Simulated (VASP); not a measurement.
# Al9H: single point with PBE

System: Al9H, a slab with vacuum.

```
Al H
1.0
     5.70864    0.00000    0.00000
    -1.42716    9.70333    0.00000
     0.00000    0.00000   22.79027
Al H
18 2
Direct
  0.26622 0.06490 0.17551
  0.76622 0.06490 0.17551
  0.33548 0.34194 0.21922
  0.83548 0.34194 0.21922
  0.14934 0.59735 0.22796
  0.64934 0.59735 0.22796
  0.46319 0.85275 0.23670
  0.96319 0.85275 0.23670
  0.03199 0.12774 0.28083
  0.53199 0.12774 0.28083
  0.09980 0.40427 0.33011
  0.59980 0.40427 0.33011
  0.41443 0.65971 0.33698
  0.91443 0.65971 0.33698
  0.22632 0.91113 0.34493
  0.72632 0.91113 0.34493
  0.29626 0.18146 0.38570
  0.79626 0.18146 0.38570
  0.60628 0.28959 0.43353
  0.60628 0.55978 0.43353
```

```
Program                : VASP 6.6.1
Task                   : single point
Functional             : PBE
Potentials or basis    : VASP PAW PBE potentials, release 64 (Al, H)
Cutoff                 : 520 eV
k mesh                 : 5 × 3 × 1
Occupations            : gaussian, width 0.1 eV
Spin                   : no spin polarisation
Dipole correction      : yes
Further INCAR settings : LREAL = Auto; ALGO = Normal; EDIFF = 1e-06; NBANDS = 44
```

```yaml
Largest_force: 1.256 eV/Å
Band_gap_on_the_k_mesh: zero (bands 28 and 29 overlap by 0.56 eV)
```

Forces in eV/Å, atoms in the order of the input:
```
Al  -0.250  0.106 -0.052
Al   0.265  0.248 -0.020
Al  -0.075 -0.006 -0.031
Al   0.074 -0.004 -0.112
Al  -0.030 -0.042 -0.024
Al   0.029 -0.119  0.194
Al  -0.126 -0.022 -0.066
Al   0.081 -0.049 -0.165
Al   0.031 -0.066 -0.151
Al  -0.041  0.165  0.266
Al  -0.003 -0.119 -0.060
Al   0.002  0.160  0.306
Al   0.161 -0.143  0.657
Al  -0.058 -0.047  0.341
Al  -0.007 -0.006  0.006
Al   0.030  0.050  0.106
Al  -0.037  0.234  0.245
Al  -0.143  0.437  0.524
H    0.183 -0.866 -0.713
H   -0.088  0.089 -1.250
```

Levels at points of the mesh, in eV from the Fermi level:
| k point | band 25 | band 26 | band 27 | band 28 | band 29 | band 30 | band 31 | band 32 |
| --- | --- | --- | --- | --- | --- | --- | --- | --- |
| (0.00, 0.00, 0.00) | -1.04 | -0.98 | -0.74 | -0.57 | -0.36 | -0.25 | 0.03 | 0.52 |

It took 45 min on 1 thread of Intel Xeon 8259CL (shared host), peak memory 1.2 GiB.
